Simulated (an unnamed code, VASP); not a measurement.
One calculation of Si3Sn2, two programs

```
Si Sn
1.0
     3.90238    0.00000    0.00000
    -1.95119    3.37956    0.00000
     0.00000    0.00000   17.80475
Si Sn
6 4
Direct
  0.33333 0.66667 0.44665
  0.33333 0.66667 0.59598
  0.33333 0.66667 0.83413
  0.66667 0.33333 0.16587
  0.66667 0.33333 0.40402
  0.66667 0.33333 0.55335
  0.33333 0.66667 0.07446
  0.33333 0.66667 0.25770
  0.66667 0.33333 0.74230
  0.66667 0.33333 0.92554
```

Alike in both runs: functional PBE; k mesh 12 × 12 × 2; occupations gaussian, width 0.1 eV; no spin polarisation.

The unnamed code relaxed the structure, and its values are those at the end. VASP's run is a single point on that final structure, the one shown.

```csv
,VASP,unnamed code
version,VASP 6.6.1,unnamed code
potentials or method,"VASP PAW PBE potentials, release 64 (Si, Sn_d)","scalar-relativistic, plane waves, PAW"
plane-wave cutoff (eV),500,420
valence electrons in the cell,80,80
```

|  | VASP | unnamed code | unnamed code less VASP |
| --- | --- | --- | --- |
| gap on the k mesh at the Fermi level (eV) | none | none | - |
| pressure (GPa) | -0.1 | 0.0 | +0.06 |
| rms of the force components (eV/Å) | 0.003 | 0.002 | -0.0007 |

A gap of «none» marks a metal or a gap that the smearing closes.

Cost of the runs:

- unnamed code: 61 s of wall time on 1 thread of an Arm Neoverse V2, started by `dft run input.yaml --threads 1 --pin off --max-ram 2560MiB --backend cpu --events-out ev --progress --plain --runs-dir out`.

Each time is that of a single run on a shared host, so it is rough. The unnamed code's time covers its whole relaxation, of 2 steps. The unnamed code was a development build.
